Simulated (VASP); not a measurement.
# AlCu3 (Fm-3m) in VASP: single point with LDA

Aim: the single point of AlCu3 with LDA.

Everything below comes from runs of VASP 6.6.1. Logs are shortened: lines on timing, memory, paths and dates and some standing lists are left out, and cuts for length are marked.

### Step 1. The cell of the first run

The structure is cubic, space group Fm-3m (No. 225). Conventional cell: a = 5.697 Å, b = 5.697 Å, c = 5.697 Å, α = 90.00°, β = 90.00°, γ = 90.00°. Al (site symmetry m-3m) has 14 Cu at 2.47 to 2.85 Å within 3.3 Å. Cu (site symmetry m-3m) has 8 Cu at 2.47 Å and 6 Al at 2.85 Å within 3.3 Å. Cu (site symmetry -43m) has 4 Al at 2.47 Å and 10 Cu at 2.47 to 2.85 Å within 3.3 Å.

### Step 2. Single point, LDA

INCAR reads:

```
SYSTEM = AlCu3
PREC = Accurate
ENCUT = 600
EDIFF = 1E-6
ISMEAR = -1
SIGMA = 0.1
LREAL = .FALSE.
LASPH = .TRUE.
NELM = 120
ALGO = Normal
ISIF = 2
LWAVE = .FALSE.
LCHARG = .FALSE.
GGA = CA
NBANDS = 26
GGA_COMPAT = .FALSE.
```

KPOINTS reads:

```
regular mesh
0
G
  7 7 7
  0 0 0
```

POSCAR reads:

```
AlCu3
1.0
    0.0000000000      2.8486464618      2.8486464618
    2.8486464618      0.0000000000      2.8486464618
    2.8486464618      2.8486464618      0.0000000000
Al Cu
1 3
Direct
    0.0000000000      0.0000000000      0.0000000000
    0.5000000000      0.5000000000      0.5000000000
    0.2500000000      0.2500000000      0.2500000000
    0.7500000000      0.7500000000      0.7500000000
```

Potentials or basis: VASP PAW LDA potentials, release 64 (Al, Cu).

On the command line:

```bash
$ cat potpaw_LDA.64/Al/POTCAR potpaw_LDA.64/Cu/POTCAR > POTCAR
$ mpirun -np 1 vasp_std > vasp.out
```

OUTCAR:

```text
SYSTEM = AlCu3
   PREC = Accurate
   ENCUT = 600
   EDIFF = 1E-6
   ISMEAR = -1
   LREAL = .FALSE.
   LASPH = .TRUE.
   NELM = 120
   ISIF = 2
   GGA = CA

 ion  position               nearest neighbor table
   1  0.000  0.000  0.000-   4 2.47   4 2.47   4 2.47   3 2.47   4 2.47   3 2.47   3 2.47   3 2.47
                             2 2.85   2 2.85   2 2.85   2 2.85   2 2.85   2 2.85
   2  0.500  0.500  0.500-   3 2.47   3 2.47   3 2.47   3 2.47   4 2.47   4 2.47   4 2.47   4 2.47
                             1 2.85   1 2.85   1 2.85   1 2.85   1 2.85   1 2.85
   3  0.250  0.250  0.250-   1 2.47   1 2.47   1 2.47   1 2.47   2 2.47   2 2.47   2 2.47   2 2.47

   4  0.750  0.750  0.750-   2 2.47   2 2.47   2 2.47   1 2.47   2 2.47   1 2.47   1 2.47   1 2.47

  LATTYP: Found a face centered cubic cell.
 ALAT       =     5.6972929236

  Lattice vectors:

 A1 = (   0.0000000000,   2.8486464618,   2.8486464618)
 A2 = (   2.8486464618,   0.0000000000,   2.8486464618)
 A3 = (   2.8486464618,   2.8486464618,   0.0000000000)

Analysis of symmetry for initial positions (statically):
=====================================================================
 Subroutine PRICEL returns:
 Original cell was already a primitive cell.

 Routine SETGRP: Setting up the symmetry group for a
 face centered cubic supercell.

 Subroutine GETGRP returns: Found 48 space group operations
 (whereof 48 operations were pure point group operations)
 out of a pool of 48 trial point group operations.

The static configuration has the point symmetry O_h .

Analysis of symmetry for dynamics (positions and initial velocities):
=====================================================================
 Subroutine PRICEL returns:
 Original cell was already a primitive cell.

 Routine SETGRP: Setting up the symmetry group for a
 face centered cubic supercell.

 Subroutine GETGRP returns: Found 48 space group operations
 (whereof 48 operations were pure point group operations)
 out of a pool of 48 trial point group operations.

The dynamic configuration has the point symmetry O_h .

 Subroutine INISYM returns: Found 48 space group operations
 (whereof 48 operations are pure point group operations),
 and found     1 'primitive' translations

----------------------------------------------------------------------------------------

                                     Primitive cell

  volume of cell :      46.2323

  direct lattice vectors                    reciprocal lattice vectors
     0.000000000  2.848646462  2.848646462    -0.175521956  0.175521956  0.175521956
     2.848646462  0.000000000  2.848646462     0.175521956 -0.175521956  0.175521956
     2.848646462  2.848646462  0.000000000     0.175521956  0.175521956 -0.175521956

  length of vectors
     4.028594461  4.028594461  4.028594461     0.304012946  0.304012946  0.304012946

  position of ions in fractional coordinates (direct lattice)
     0.000000000  0.000000000  0.000000000
     0.500000000  0.500000000  0.500000000
     0.250000000  0.250000000  0.250000000
     0.750000000  0.750000000  0.750000000

  ion indices of the primitive-cell ions
   primitive index   ion index
                 1           1
                 2           2
                 3           3
                 4           4

----------------------------------------------------------------------------------------

 KPOINTS: regular mesh

Automatic generation of k-mesh.
 Grid dimensions read from file:
 generate k-points for:    7    7    7

 Generating k-lattice:

  Cartesian coordinates                     Fractional coordinates (reciprocal lattice)
    -0.025074565  0.025074565  0.025074565     0.142857143  0.000000000  0.000000000
     0.025074565 -0.025074565  0.025074565     0.000000000  0.142857143  0.000000000
     0.025074565  0.025074565 -0.025074565     0.000000000  0.000000000  0.142857143

  Length of vectors
     0.043430421  0.043430421  0.043430421

  Shift w.r.t. Gamma in fractional coordinates (k-lattice)
     0.000000000  0.000000000  0.000000000

 Subroutine IBZKPT returns following result:
 ===========================================

 Found     20 irreducible k-points:

 Following reciprocal coordinates:
            Coordinates               Weight
  0.000000  0.000000  0.000000      1.000000
  0.142857  0.000000  0.000000      8.000000
  0.285714  0.000000  0.000000      8.000000
  0.428571  0.000000  0.000000      8.000000
  0.142857  0.142857  0.000000      6.000000
  0.285714  0.142857  0.000000     24.000000
[... 12 lines left out ...]
 -0.428571  0.428571  0.142857     24.000000
 -0.285714  0.428571  0.142857     24.000000
   k-points           NKPTS =     20   k-points in BZ     NKDIM =     20   number of bands    NBANDS=     26
   number of dos      NEDOS =    301   number of ions     NIONS =      4
   total plane-waves  NPLWV =  32768
   dimension x,y,z NGX =    32 NGY =   32 NGZ =   32
   dimension x,y,z NGXF=    64 NGYF=   64 NGZF=   64
   ions per type =               1   3
   NGX,Y,Z   is equivalent  to a cutoff of  13.21, 13.21, 13.21 a.u.
   NGXF,Y,Z  is equivalent  to a cutoff of  26.41, 26.41, 26.41 a.u.
 SYSTEM =  AlCu3
   PREC   = accura    normal or accurate (medium, high low for compatibility)
   ISTART =      0    job   : 0-new  1-cont  2-samecut
   ICHARG =      2    charge: 1-file 2-atom 10-const
   ISPIN  =      1    spin polarized calculation?
   LNONCOLLINEAR =      F non collinear calculations
   LSORBIT =      F    spin-orbit coupling
   LASPH  =      T    aspherical Exc in radial PAW
   ENCUT  =  600.0 eV  44.10 Ry    6.64 a.u.   8.05  8.05  8.05*2*pi/ulx,y,z
   NELM   =    120;   NELMIN=  2; NELMDL= -5     # of ELM steps
   EDIFF  = 0.1E-05   stopping-criterion for ELM
   LREAL  =      F    real-space projection
   EDIFFG = 0.1E-04   stopping-criterion for IOM
   NSW    =      0    number of steps for IOM
   IBRION =     -1    ionic relax: 0-MD 1-quasi-New 2-CG
   NFREE  =      0    steps in history (QN), initial steepest desc. (CG)
   ISIF   =      2    stress and relaxation
   ISYM   =      2    0-nonsym 1-usesym 2-fastsym
   POTIM  = 0.5000    time-step for ionic-motion
   TEBEG  =    0.0;   TEEND  =   0.0 temperature during run
   PSTRESS=    0.0 pullay stress
   NELECT =      36.0000    total number of electrons
   NUPDOWN=      -1.0000    fix difference up-down
   EMIN   =  10.00;   EMAX   =-10.00  energy-range for DOS
   EFERMI =   0.00;   METHOD = LEGACY
   ISMEAR =    -1;   SIGMA  =   0.10  broadening in eV -4-tet -1-fermi 0-gaus
   EFERMI_NEDOS =   21; number of points for ismear=-14 and -15
   IALGO  =     38    algorithm
   IMIX   =      4    mixing-type and parameters
     AMIX     =   0.40;   BMIX     =  1.00
     AMIX_MAG =   1.60;   BMIX_MAG =  1.00
  volume/ion in A,a.u.               =      11.56        78.00
  Fermi-wavevector in a.u.,A,eV,Ry     =   1.506123  2.846160 30.863545  2.268407
  Thomas-Fermi vector in A             =   2.616882
   LORBIT       =      0    0 simple, 1 ext, 2 COOP (PROOUT), +10 PAW based schemes
   GGA     = CA    functional components
   LHFCALC =     F    Hartree Fock is set to
   AEXX    =    0.0000 exact exchange contribution
   IVDW    =     0    specifies the selected vdW correction
   LEPSILON=     F    determine dielectric tensor
   LRPA    =     F    only Hartree local field effects (RPA)
 non-spin polarized calculation
  energy-cutoff  :      600.00
  volume of cell :       46.23
 maximum number of plane-waves:      1564
   NGX = 17   NGY = 17   NGZ = 17

 number of electron      36.0000040 magnetization

 Free energy of the ion-electron system (eV)
  ---------------------------------------------------
  ext. energy  EPLUGINS =         0.00000000
  ---------------------------------------------------
  free energy    TOTEN  =       -19.08750963 eV

  energy without entropy =      -19.06755905  energy(sigma->0) =      -19.07753434

 E-fermi :   9.0471     XC(G=0): -12.8592

 val. band max:        8.8586078556   @ k =   0.2857   0.2857   0.0000
 cond. band min:       9.1845359908   @ k =  -0.2857   0.1429   0.0000
 fundamental gap:      0.3259281352
 Fermi energy:         9.0471055379

 k-point     1 :       0.0000    0.0000    0.0000
  band No.  band energies     occupation
      1      -1.9171      2.00000
      2       4.0025      2.00000
      3       4.0025      2.00000
      4       4.1095      2.00000
      5       4.1095      2.00000
      6       4.1095      2.00000
[... 18 lines left out ...]
     25      15.9536      0.00000
     26      15.9536      0.00000

 k-point     2 :       0.1429    0.0000    0.0000
  band No.  band energies     occupation
      1      -1.6264      2.00000
      2       3.9700      2.00000
      3       3.9700      2.00000
      4       3.9974      2.00000
      5       4.2687      2.00000
      6       4.2687      2.00000
[... 18 lines left out ...]
     25      15.4964      0.00000
     26      16.1519      0.00000

 k-point     3 :       0.2857    0.0000    0.0000
  band No.  band energies     occupation
      1      -0.7755      2.00000
      2       3.5421      2.00000
      3       4.0326      2.00000
      4       4.0326      2.00000
      5       4.5096      2.00000
      6       4.5096      2.00000
[... 18 lines left out ...]
     25      16.8239      0.00000
     26      17.8812      0.00000

 k-point     4 :       0.4286    0.0000    0.0000
  band No.  band energies     occupation
      1       0.5502      2.00000
      2       2.2288      2.00000
      3       4.1447      2.00000
      4       4.1447      2.00000
      5       4.5991      2.00000
      6       4.6455      2.00000
[... 18 lines left out ...]
     25      18.9625      0.00000
     26      20.4092      0.00000
[... 380 lines left out ...]
      1       1.1682      2.00000
      2       2.6414      2.00000
      3       3.6404      2.00000
      4       4.1556      2.00000
      5       4.4228      2.00000
      6       4.7156      2.00000
[... 18 lines left out ...]
     25      18.8011      0.00000
     26      20.4227      0.00000

 k-point    19 :      -0.4286    0.4286    0.1429
  band No.  band energies     occupation
      1       1.5369      2.00000
      2       2.7891      2.00000
      3       3.5631      2.00000
      4       3.7862      2.00000
      5       4.6850      2.00000
      6       4.7627      2.00000
[... 18 lines left out ...]
     25      21.5255      0.00000
     26      22.1397      0.00000

 k-point    20 :      -0.2857    0.4286    0.1429
  band No.  band energies     occupation
      1       2.0476      2.00000
      2       2.9251      2.00000
      3       2.9717      2.00000
      4       3.7909      2.00000
      5       4.7077      2.00000
      6       4.7172      2.00000
[... 18 lines left out ...]
     25      20.3461      0.00000
     26      22.1070      0.00000

------------------------ aborting loop because EDIFF is reached ----------------------------------------

  FORCE on cell =-STRESS in cart. coord.  units (eV):
  Direction    XX          YY          ZZ          XY          YZ          ZX
  --------------------------------------------------------------------------------------
  -------------------------------------------------------------------------------------
  Total        0.2162994      0.2162994      0.2162994     -0.0000000     -0.0000000      0.0000000
  in kB        7.4958379      7.4958379      7.4958379     -0.0000000     -0.0000000      0.0000000
  external PRESSURE =       7.4958379 kB  Pullay stress =       0.0000000 kB

 VOLUME and BASIS-vectors are now :
 -----------------------------------------------------------------------------
  energy-cutoff  :      600.00
  volume of cell :       46.23
      direct lattice vectors                 reciprocal lattice vectors
     0.000000000  2.848646462  2.848646462    -0.175521956  0.175521956  0.175521956
     2.848646462  0.000000000  2.848646462     0.175521956 -0.175521956  0.175521956
     2.848646462  2.848646462  0.000000000     0.175521956  0.175521956 -0.175521956

 POSITION                                       TOTAL-FORCE (eV/Angst)
 -----------------------------------------------------------------------------------
      0.00000      0.00000      0.00000         0.000000      0.000000      0.000000
      2.84865      2.84865      2.84865         0.000000      0.000000      0.000000
      1.42432      1.42432      1.42432        -0.000000      0.000000     -0.000000
      4.27297      4.27297      4.27297        -0.000000     -0.000000     -0.000000
 -----------------------------------------------------------------------------------
    total drift:                               -0.000000     -0.000000      0.000000

  FREE ENERGIE OF THE ION-ELECTRON SYSTEM (eV)
  ---------------------------------------------------
  free  energy   TOTEN  =       -19.0875096335 eV

  energy  without entropy=      -19.0675590517  energy(sigma->0) =      -19.07753434
```

It took 53 s on 1 thread of Intel Xeon 8481C, shared host; peak memory 0.16 GiB.

What came out:

* Free energy: -19.0875 eV
* Pressure: 0.7 GPa
* Band gap on the k mesh: zero (bands 18 and 19 overlap by 5.54 eV)

Levels at points of the mesh, in eV from the Fermi level:
| k point | band 13 | band 14 | band 15 | band 16 | band 17 | band 18 | band 19 | band 20 | band 21 | band 22 |
| --- | --- | --- | --- | --- | --- | --- | --- | --- | --- | --- |
| (0.00, 0.00, 0.00) | -2.80 | -2.80 | -2.68 | -2.68 | 3.78 | 3.78 | 3.78 | 4.25 | 4.25 | 4.25 |

The gap in the log of VASP goes by the Fermi energy; the results here count the filled bands.